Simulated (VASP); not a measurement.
# BN (F-43m) in VASP: G0W0 quasiparticle levels with PBE

Aim: the G0W0 quasiparticle levels of BN with PBE.

Program: VASP 6.6.1. These are calculated values, not measurements. Logs are shortened: lines on timing, memory, paths and dates and some standing lists are left out, and cuts for length are marked.

## 1. The cell of the first run

The structure is cubic, space group F-43m (No. 216). Conventional cell: a = 3.610 Å, b = 3.610 Å, c = 3.610 Å, α = 90.00°, β = 90.00°, γ = 90.00°. B (site symmetry -43m) has 4 N at 1.56 Å within 2.1 Å. Within 2.1 Å of N (site symmetry -43m) lie 4 B at 1.56 Å.

## 2. G0W0 quasiparticle levels, PBE

Input file POSCAR:

```
BN
1.0
    0.0000000000      1.8048254679      1.8048254679
    1.8048254679      0.0000000000      1.8048254679
    1.8048254679      1.8048254679      0.0000000000
B N
1 1
Direct
    0.0000000000      0.0000000000      0.0000000000
    0.2500000000      0.2500000000      0.2500000000
```

Input file INCAR.step1:

```
  PREC = Accurate
  ENCUT = 500
  EDIFF = 1E-8
  ISMEAR = 0
  SIGMA = 0.01
  LREAL = F
  LASPH = T
  NELM = 60
  ALGO = Normal
  LWAVE = T
  LCHARG = F
  GGA = PE
```

Input file INCAR.step2:

```
  PREC = Accurate
  ENCUT = 500
  EDIFF = 1E-8
  ISMEAR = 0
  SIGMA = 0.01
  LREAL = F
  LASPH = T
  NELM = 1
  ALGO = Exact
  LWAVE = T
  LCHARG = F
  GGA = PE
  NBANDS = 48
  LOPTICS = T
  ISTART = 1
```

Input file INCAR.step3:

```
  PREC = Accurate
  ENCUT = 500
  EDIFF = 1E-8
  ISMEAR = 0
  SIGMA = 0.01
  LREAL = F
  LASPH = T
  ALGO = EVGW0
  LWAVE = F
  LCHARG = F
  GGA = PE
  NELMGW = 1
  NBANDS = 48
  ENCUTGW = 140.0
  NOMEGA = 96
  PRECFOCK = Fast
  ISTART = 1
  NBANDSGW = 12
  OMEGAMAX = 20
```

Input file KPOINTS:

```
regular mesh
0
Gamma
  6 6 6
```

Potentials or basis: VASP PAW PBE potentials, release 64 (B_GW, N_GW).

Command:

```console
cat potpaw_PBE.64/B_GW/POTCAR potpaw_PBE.64/N_GW/POTCAR > POTCAR
cp INCAR.step1 INCAR
mpirun -np 1 vasp_std > vasp.out
cp INCAR.step2 INCAR
mpirun -np 1 vasp_std > vasp.out
cp INCAR.step3 INCAR
mpirun -np 1 vasp_std > vasp.out
```

OUTCAR:

```text
PREC = Accurate
   ENCUT = 500
   EDIFF = 1E-8
   ISMEAR = 0
   LREAL = F
   LASPH = T
   GGA = PE
   NELMGW = 1
   ENCUTGW = 140.0
   PRECFOCK = Fast
   ISTART = 1

 ion  position               nearest neighbor table
   1  0.000  0.000  0.000-   2 1.56   2 1.56   2 1.56   2 1.56
   2  0.250  0.250  0.250-   1 1.56   1 1.56   1 1.56   1 1.56

  LATTYP: Found a face centered cubic cell.
 ALAT       =     3.6096509358

  Lattice vectors:

 A1 = (   0.0000000000,   1.8048254679,   1.8048254679)
 A2 = (   1.8048254679,   0.0000000000,   1.8048254679)
 A3 = (   1.8048254679,   1.8048254679,   0.0000000000)

Analysis of symmetry for initial positions (statically):
=====================================================================
 Subroutine PRICEL returns:
 Original cell was already a primitive cell.

 Routine SETGRP: Setting up the symmetry group for a
 face centered cubic supercell.

 Subroutine GETGRP returns: Found 24 space group operations
 (whereof 24 operations were pure point group operations)
 out of a pool of 48 trial point group operations.

The static configuration has the point symmetry T_d .

Analysis of symmetry for dynamics (positions and initial velocities):
=====================================================================
 Subroutine PRICEL returns:
 Original cell was already a primitive cell.

 Routine SETGRP: Setting up the symmetry group for a
 face centered cubic supercell.

 Subroutine GETGRP returns: Found 24 space group operations
 (whereof 24 operations were pure point group operations)
 out of a pool of 48 trial point group operations.

The dynamic configuration has the point symmetry T_d .

 Subroutine INISYM returns: Found 24 space group operations
 (whereof 24 operations are pure point group operations),
 and found     1 'primitive' translations

----------------------------------------------------------------------------------------

                                     Primitive cell

[... 79 lines left out ...]
   ENCUT  =  500.0 eV  36.75 Ry    6.06 a.u.   4.65  4.65  4.65*2*pi/ulx,y,z
   NELM   =     60;   NELMIN=  2; NELMDL=  0     # of ELM steps
   EDIFF  = 0.1E-07   stopping-criterion for ELM
   LREAL  =      F    real-space projection
   EDIFFG = 0.1E-06   stopping-criterion for IOM
   NSW    =      0    number of steps for IOM
   IBRION =     -1    ionic relax: 0-MD 1-quasi-New 2-CG
   NFREE  =      0    steps in history (QN), initial steepest desc. (CG)
   ISIF   =      0    stress and relaxation
   ISYM   =      3    0-nonsym 1-usesym 2-fastsym
   POTIM  = 0.5000    time-step for ionic-motion
   TEBEG  =    0.0;   TEEND  =   0.0 temperature during run
   PSTRESS=    0.0 pullay stress
   NELECT =       8.0000    total number of electrons
   NUPDOWN=      -1.0000    fix difference up-down
   EMIN   =  10.00;   EMAX   =-10.00  energy-range for DOS
   EFERMI =   0.00;   METHOD = LEGACY
   ISMEAR =     0;   SIGMA  =   0.01  broadening in eV -4-tet -1-fermi 0-gaus
   EFERMI_NEDOS =   21; number of points for ismear=-14 and -15
   IALGO  =     38    algorithm
   IMIX   =      4    mixing-type and parameters
     AMIX     =   0.40;   BMIX     =  1.00
     AMIX_MAG =   1.60;   BMIX_MAG =  1.00
  volume/ion in A,a.u.               =       5.88        39.67
  Fermi-wavevector in a.u.,A,eV,Ry     =   1.439880  2.720979 28.208337  2.073254
  Thomas-Fermi vector in A             =   2.558686
   LORBIT       =      0    0 simple, 1 ext, 2 COOP (PROOUT), +10 PAW based schemes
   GGA     = PE    functional components
   LHFCALC =     T    Hartree Fock is set to
   PRECFOCK=fast      Normal, Fast or Accurate (Low or Medium for compatibility)
   ENCUT4O =  -1.0   cutoff for four orbital integrals eV
   NKREDX  =     1    reduce k-point grid by
   NKREDY  =     1    reduce k-point grid by
   NKREDZ  =     1    reduce k-point grid by
   AEXX    =    1.0000 exact exchange contribution
   HFSCREEN=    0.0000 screening length (either q_TF or 0.3 A-1)
   HFSCREENC=   0.0000 screening length for correlation (either q_TF or 0.3 A-1)
   ENCUTFOCK=  -1.0 apply spherical cutoff to Coloumb kernel
   IVDW    =     0    specifies the selected vdW correction
   LEPSILON=     F    determine dielectric tensor
   LRPA    =     F    only Hartree local field effects (RPA)
   LRPAFORCE           =     F    calculate RPA forces
   ENCUTGW             = 140.0    cutoff for response function in eV
   ENCUTGWSOFT         = 112.0    soft cutoff for Coulomb kernel in GW response function in eV
   ENCUTLF             =  -1.0    cutoff for local field effects
   NELMGW              =     1    number of iterations in solving QP/BSE equation
   NELMHF              =     1    number of iterations in the inner HF iteration
   NKREDLFX            =     1    NKREDLFY  =   1   NKREDLFZ  =   1
 non-spin polarized calculation
 Gauss-broadening in eV      SIGMA  =   0.01
  energy-cutoff  :      500.00
  volume of cell :       11.76
 maximum number of plane-waves:       310
 NGX is ok and might be reduce to    20
   NGX =  9   NGY =  9   NGZ =  9
 maximum number of plane-waves:        59

 QP shifts <psi_nk| G(iteration)W_0 |psi_nk>: iteration 1
 for sc-GW calculations column KS-energies equals QP-energies in previous step
 and V_xc(KS)=  KS-energies - (<T + V_ion + V_H > + <T+V_H+V_ion>^1  + <V_x>^1)

 k-point   1 :       0.0000    0.0000    0.0000
  band No.  KS-energies  QP-energies   sigma(KS)   V_xc(KS)     V^pw_x(r,r')   Z            occupation Imag(sigma)

      1     -12.7664     -14.6512     -17.8932     -15.4971     -26.5176       0.7866       2.0000       1.3324
      2       7.5171       6.8141     -19.1488     -18.2998     -21.9092       0.8279       2.0000       0.0305
      3       7.5171       6.8141     -19.1488     -18.2998     -21.9092       0.8279       2.0000       0.0305
      4       7.5171       6.8141     -19.1488     -18.2998     -21.9092       0.8279       2.0000       0.0305
      5      16.3585      17.7505     -12.1390     -13.8009      -7.0177       0.8376       0.0000      -0.0443
      6      16.3585      17.7505     -12.1390     -13.8009      -7.0177       0.8376       0.0000      -0.0443
      7      16.3585      17.7505     -12.1390     -13.8009      -7.0177       0.8376       0.0000      -0.0443
      8      17.9365      19.1800     -13.9291     -15.4444      -8.3820       0.8207       0.0000      -0.0550
      9      32.3460      32.8241     -10.8511     -11.4569      -3.3124       0.7893       0.0000      -0.4537
     10      35.3495      36.5997     -11.8397     -13.3424      -5.4646       0.8320       0.0000      -0.4821
     11      35.3495      36.5997     -11.8397     -13.3424      -5.4646       0.8320       0.0000      -0.4821
     12      35.9536      36.6801     -10.2539     -11.1067      -3.0540       0.8519       0.0000      -0.9289
[... 228 lines left out ...]
      1      -6.9251      -8.3271     -19.3638     -17.4809     -26.9063       0.7446       2.0000       0.4973
      2      -0.7040      -2.2638     -17.4587     -15.4654     -22.1106       0.7825       2.0000       0.0753
      3       1.2943      -0.0433     -17.4849     -15.8126     -21.4612       0.7999       2.0000       0.0526
      4       1.3344       0.0536     -16.9280     -15.3355     -20.6535       0.8043       2.0000       0.0493
      5      15.3084      16.3620     -12.6463     -13.9037      -7.8517       0.8379       0.0000      -0.0425
      6      19.5701      20.7504     -12.1397     -13.5608      -6.6699       0.8306       0.0000      -0.0487
      7      22.6632      24.2883     -13.1604     -15.2165      -6.4472       0.7904       0.0000      -0.0907
      8      24.3752      26.0994     -13.4186     -15.6215      -6.4999       0.7827       0.0000      -0.1083
      9      27.1737      28.8229     -14.1089     -16.2398      -6.8276       0.7740       0.0000      -0.1817
     10      33.4907      34.9612     -12.0597     -13.9142      -4.2245       0.7929       0.0000      -0.6119
     11      37.7926      38.8213     -11.6291     -12.8791      -4.1988       0.8229       0.0000      -0.8649
     12      40.9414      42.2067     -11.4083     -12.9550      -3.8572       0.8181       0.0000      -0.9576
```

OUTCAR.step1:

```text
PREC = Accurate
   ENCUT = 500
   EDIFF = 1E-8
   ISMEAR = 0
   LREAL = F
   LASPH = T
[... 385 lines left out ...]
 -----------------------------------------------------------------------------------
      0.00000      0.00000      0.00000         0.000000      0.000000      0.000000
      0.90241      0.90241      0.90241        -0.000000     -0.000000     -0.000000
 -----------------------------------------------------------------------------------
    total drift:                                0.000001      0.000001      0.000001

  FREE ENERGIE OF THE ION-ELECTRON SYSTEM (eV)
  ---------------------------------------------------
  free  energy   TOTEN  =       -17.4560112498 eV

  energy  without entropy=      -17.4560112498  energy(sigma->0) =      -17.45601125
```

OUTCAR.step2:

```text
PREC = Accurate
   ENCUT = 500
   EDIFF = 1E-8
   ISMEAR = 0
   LREAL = F
[... 849 lines left out ...]
     0.00000     4.79439     4.79439     4.79439    -0.00000    -0.00000    -0.00000
     1.79536     4.87675     4.87675     4.87675    -0.00000    -0.00000    -0.00000
     3.59073     5.15447     5.15447     5.15447    -0.00000    -0.00000    -0.00000
     5.38609     5.74379     5.74379     5.74379    -0.00000    -0.00000    -0.00000
     7.18145     7.06392     7.06392     7.06392    -0.00000    -0.00000    -0.00000
     8.97681    10.15310    10.15310    10.15310    -0.00000    -0.00000    -0.00000
[... 92 lines left out ...]
   175.94555     0.96915     0.96915     0.96915     0.00000     0.00000     0.00000
   177.74091     0.96981     0.96981     0.96981     0.00000     0.00000     0.00000
```

It took 56 s on 1 thread of Intel Xeon 8259CL, shared host; peak memory 0.21 GiB.

Results:

- Quasiparticle gap: 5.91 eV
- Least direct quasiparticle gap: 10.94 eV
- Band gap of the starting levels on the mesh: 4.47 eV
- Least direct gap of the starting levels on the mesh: 8.84 eV

Caveat: the k points lie up to 0.50 Å⁻¹ apart; bands, screening cutoff and mesh are small and nothing is extrapolated, so the quasiparticle values aren't converged.
